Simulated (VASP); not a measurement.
BW2, 6 atoms in the cell. It takes space group I4/mcm (No. 140, tetragonal). Conventional cell: a = 5.593 Å, b = 5.593 Å, c = 4.877 Å, α = 90.00°, β = 90.00°, γ = 90.00°. B (site symmetry 422) has 8 W at 2.41 Å and 2 B at 2.44 Å within 3.2 Å. W (site symmetry m2m) has 4 B at 2.41 Å and 11 W at 2.69 to 3.09 Å within 3.2 Å. 

- Program: VASP 6.6.1
- Task: single point
- Functional: PBEsol
- Potentials or basis: VASP PAW PBE potentials, release 64 (B, W_sv)
- Cutoff: 500 eV
- k mesh: 12 × 12 × 12
- Occupations: gaussian, width 0.15 eV
- Spin: no spin polarisation
- Dipole correction: no
- Further INCAR settings: ALGO = Normal; EDIFF = 1e-06; NBANDS = 40

Potentials or basis: VASP PAW PBE potentials, release 64 (B, W_sv).

Run with:

```bash
$ cat potpaw_PBE.64/B/POTCAR potpaw_PBE.64/W_sv/POTCAR > POTCAR
$ mpirun -np 1 vasp_std > vasp.out
```

Hardware: 1 thread of Oxide Virtual Turin-like Processor, with other jobs on the host.

Problem. Estimate the wall time of this run.

Solution. Wall time 6.3 min on 1 thread of Oxide Virtual Turin-like Processor, with other jobs on the host, peak memory 0.43 GiB. Counts: scf iterations 13, k points 163.
